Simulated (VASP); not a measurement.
Ga2Sb, 3 atoms in the cell. The typed cell holds 3 atoms: a = 3.932 Å, b = 3.932 Å, c = 4.491 Å, α = 90.00°, β = 90.00°, γ = 120.00°. 

```yaml
Program: VASP 6.6.1
Task: single point
Functional: HSE06
Potentials_or_basis: VASP PAW PBE potentials, release 64 (Ga_d, Sb)
Cutoff: 400 eV
k_mesh: 3 × 3 × 2
Occupations: fermi-dirac, width 0.1 eV
Spin: no spin polarisation
Dipole_correction: no
Grid_for_exact_exchange_PRECFOCK: Normal
Further_INCAR_settings: ALGO = Normal; EDIFF = 1e-06; NBANDS = 22
Share_of_exact_exchange: 0.25
Screening_parameter: 0.2079 1/Å
```

Potentials or basis: VASP PAW PBE potentials, release 64 (Ga_d, Sb).

Run with:

```console
$ cat potpaw_PBE.64/Ga_d/POTCAR potpaw_PBE.64/Sb/POTCAR > POTCAR
$ cp INCAR.step1 INCAR
$ mpirun -np 1 vasp_std > vasp.out
$ cp INCAR.step2 INCAR
$ mpirun -np 1 vasp_std > vasp.out
```

Hardware: 1 thread of AMD EPYC (Zen 3) (shared host).

Question: How long does it take, and how much memory?

Answer: Run time: 7.2 min on 1 thread of AMD EPYC (Zen 3), with other jobs on the host, peak memory 0.25 GiB. Counts: k points 8.
